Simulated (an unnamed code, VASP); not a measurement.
# Two plane-wave programs on PH3O4

File POSCAR:

```
PH3O4
1.0
    5.8102370000      0.0000000000      0.0000000000
    0.0000000000      5.1968980000      0.0000000000
   -0.8619020000      0.0000000000     10.8179540000
H P O
12 4 16
Direct
    0.2553250000      0.1461190000      0.9698710000
    0.7446750000      0.6461190000      0.5301290000
    0.7446750000      0.8538810000      0.0301290000
    0.2553250000      0.3538810000      0.4698710000
    0.8485760000      0.4402250000      0.1675050000
    0.1514240000      0.9402250000      0.3324950000
    0.1514240000      0.5597750000      0.8324950000
    0.8485760000      0.0597750000      0.6675050000
    0.4449230000      0.6391290000      0.1735330000
    0.5550770000      0.1391290000      0.3264670000
    0.5550770000      0.3608710000      0.8264670000
    0.4449230000      0.8608710000      0.6735330000
    0.2079130000      0.3035620000      0.1575650000
    0.7920870000      0.8035620000      0.3424350000
    0.7920870000      0.6964380000      0.8424350000
    0.2079130000      0.1964380000      0.6575650000
    0.3094790000      0.1270480000      0.0570940000
    0.6905210000      0.6270480000      0.4429060000
    0.6905210000      0.8729520000      0.9429060000
    0.3094790000      0.3729520000      0.5570940000
    0.9396780000      0.2968390000      0.1301200000
    0.0603220000      0.7968390000      0.3698800000
    0.0603220000      0.7031610000      0.8698800000
    0.9396780000      0.2031610000      0.6301200000
    0.2909220000      0.1894740000      0.2824200000
    0.7090780000      0.6894740000      0.2175800000
    0.7090780000      0.8105260000      0.7175800000
    0.2909220000      0.3105260000      0.7824200000
    0.2809640000      0.5899820000      0.1418650000
    0.7190360000      0.0899820000      0.3581350000
    0.7190360000      0.4100180000      0.8581350000
    0.2809640000      0.9100180000      0.6418650000
```

INCAR.step1

```
SYSTEM = PH3O4
PREC = Accurate
ENCUT = 520
ISMEAR = -1
SIGMA = 0.02
LREAL = Auto
LASPH = .TRUE.
NELM = 100
NBANDS = 86
GGA = PE
ALGO = Normal
EDIFF = 1E-4
LWAVE = .TRUE.
LCHARG = .FALSE.
```

The input INCAR.step2:

```
SYSTEM = PH3O4
PREC = Accurate
ENCUT = 520
EDIFF = 1E-8
ISMEAR = -1
SIGMA = 0.02
LREAL = Auto
LASPH = .TRUE.
NELM = 100
ALGO = Normal
ISIF = 2
LWAVE = .FALSE.
LCHARG = .FALSE.
METAGGA = R2SCAN
LMIXTAU = .TRUE.
LEFG = .TRUE.
NBANDS = 86
ISTART = 1
```

File KPOINTS:

```
regular mesh
0
G
  4 4 2
  0 0 0
```

Input for the unnamed code:

```yaml
crystal:
  lattice:
    - [5.810237, 0.0, 0.0]
    - [0.0, 5.196898, 0.0]
    - [-0.861902, 0.0, 10.817954]
  atoms:
    - { symbol: H, position: [0.255325, 0.146119, 0.969871] }
    - { symbol: H, position: [0.744675, 0.646119, 0.530129] }
    - { symbol: H, position: [0.744675, 0.853881, 0.030129] }
    - { symbol: H, position: [0.255325, 0.353881, 0.469871] }
    - { symbol: H, position: [0.848576, 0.440225, 0.167505] }
    - { symbol: H, position: [0.151424, 0.940225, 0.332495] }
    - { symbol: H, position: [0.151424, 0.559775, 0.832495] }
    - { symbol: H, position: [0.848576, 0.059775, 0.667505] }
    - { symbol: H, position: [0.444923, 0.639129, 0.173533] }
    - { symbol: H, position: [0.555077, 0.139129, 0.326467] }
    - { symbol: H, position: [0.555077, 0.360871, 0.826467] }
    - { symbol: H, position: [0.444923, 0.860871, 0.673533] }
    - { symbol: P, position: [0.207913, 0.303562, 0.157565] }
    - { symbol: P, position: [0.792087, 0.803562, 0.342435] }
    - { symbol: P, position: [0.792087, 0.696438, 0.842435] }
    - { symbol: P, position: [0.207913, 0.196438, 0.657565] }
    - { symbol: O, position: [0.309479, 0.127048, 0.057094] }
    - { symbol: O, position: [0.690521, 0.627048, 0.442906] }
    - { symbol: O, position: [0.690521, 0.872952, 0.942906] }
    - { symbol: O, position: [0.309479, 0.372952, 0.557094] }
    - { symbol: O, position: [0.939678, 0.296839, 0.13012] }
    - { symbol: O, position: [0.060322, 0.796839, 0.36988] }
    - { symbol: O, position: [0.060322, 0.703161, 0.86988] }
    - { symbol: O, position: [0.939678, 0.203161, 0.63012] }
    - { symbol: O, position: [0.290922, 0.189474, 0.28242] }
    - { symbol: O, position: [0.709078, 0.689474, 0.21758] }
    - { symbol: O, position: [0.709078, 0.810526, 0.71758] }
    - { symbol: O, position: [0.290922, 0.310526, 0.78242] }
    - { symbol: O, position: [0.280964, 0.589982, 0.141865] }
    - { symbol: O, position: [0.719036, 0.089982, 0.358135] }
    - { symbol: O, position: [0.719036, 0.410018, 0.858135] }
    - { symbol: O, position: [0.280964, 0.910018, 0.641865] }
kpoints:
  mp_grid: { grid: [4, 4, 2] }
scf:
  occupations: { method: fermi_dirac, width: 0.02 }
hamiltonian:
  xc: r2scan
  pseudopotentials: { kind: paw }
output:
  forces: true
  stress: true
  populations: true
  efg:
    quadrupole_moments_barn: { H: 0.00285783, O: -0.02558 }
    contact_densities: true
  write_density: true
  write_potential: true
  elf: true
  volumetric_format: npy
```

Alike in both runs: task electric field gradients; functional r2SCAN; k mesh 4 × 4 × 2; occupations fermi-dirac, width 0.02 eV; no spin polarisation.

```csv
,VASP,unnamed code
version,VASP 6.6.1,unnamed code
potentials or method,"VASP PAW PBE potentials, release 64 (H, P, O)","plane-wave PAW, scalar-relativistic"
plane-wave cutoff (eV),520,500
valence electrons in the cell,128,128
```

|  | VASP | unnamed code | unnamed code less VASP |
| --- | --- | --- | --- |
| gap on the k mesh at the Fermi level (eV) | 6.25 | 6.27 | +0.021 |
| pressure (GPa) | -4.7 | -4.0 | +0.65 |
| traceless stress, the component that is largest in VASP (GPa) | 0.35 | 0.53 | +0.179 |
| rms of the force components (eV/Å) | 0.282 | 0.265 | -0.0172 |
| size of Vzz on the site where it differs most (V/Å²) | 138.8 | 142.8 | +3.95 |

VASP's potentials were made for PBE, not for r2SCAN. Atom by atom the forces differ by 0.085 eV/Å (rms over components).

Cost of the runs:

|  | unnamed code | VASP |
| --- | --- | --- |
| wall time | 138 s | not given |
| run on | 1 thread | 1 core |
| processor | Arm Neoverse V1 | AMD EPYC 9R14 (Zen 4) |
| launch command | `dft run input.yaml --threads 1 --pin off --max-ram 2560MiB --backend cpu --events-out ev --progress --plain --runs-dir out` | `mpirun -np 1 vasp_std > vasp.out` |

Each time is that of a single run on a shared host, so it is rough. A run may also have computed things that aren't shown. The unnamed code was a development build.
